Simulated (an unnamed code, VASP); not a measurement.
## One calculation of CsRh3, two programs

```
Cs Rh
1.0
     4.17066    0.00000    0.00000
     0.00000    4.17066    0.00000
     0.00000    0.00000    4.17066
Cs Rh
1 3
Direct
  0.00000 0.00000 0.00000
  0.00000 0.50000 0.50000
  0.50000 0.00000 0.50000
  0.50000 0.50000 0.00000
```

Alike in both runs: functional PBE; k mesh 12 × 12 × 12; occupations gaussian, width 0.1 eV; no spin polarisation.

The unnamed code relaxed the structure, and its values are those at the end. VASP's run is a single point on that final structure, the one shown.

```csv
,VASP,unnamed code
version,VASP 6.6.1,unnamed code
potentials or method,"VASP PAW PBE potentials, release 64 (Cs_sv, Rh_sv_GW)","scalar-relativistic, plane waves, PAW"
plane-wave cutoff (eV),620,420
valence electrons in the cell,60,60
```

```tsv
	VASP	unnamed code	unnamed code less VASP
gap on the k mesh at the Fermi level (eV)	none	none	-
pressure (GPa)	1.4	0.0	-1.38
```

A gap of «none» marks a metal or a gap that the smearing closes.

Spin-orbit coupling is off throughout.

Time and hardware:

|  | unnamed code | VASP |
| --- | --- | --- |
| wall time | 49 s | not given |
| run on | 1 thread | 1 core |
| processor | Arm Neoverse V1 | AMD EPYC 7R13 (Zen 3) |
| launch command | `dft run input.yaml --threads 1 --pin off --max-ram 2560MiB --backend cpu --events-out ev --progress --plain --runs-dir out` | `mpirun -np 1 vasp_std > vasp.out` |

Each run was timed once on a shared host, so it is rough. The unnamed code's time covers its whole relaxation, of 4 steps. The unnamed code was a development build.
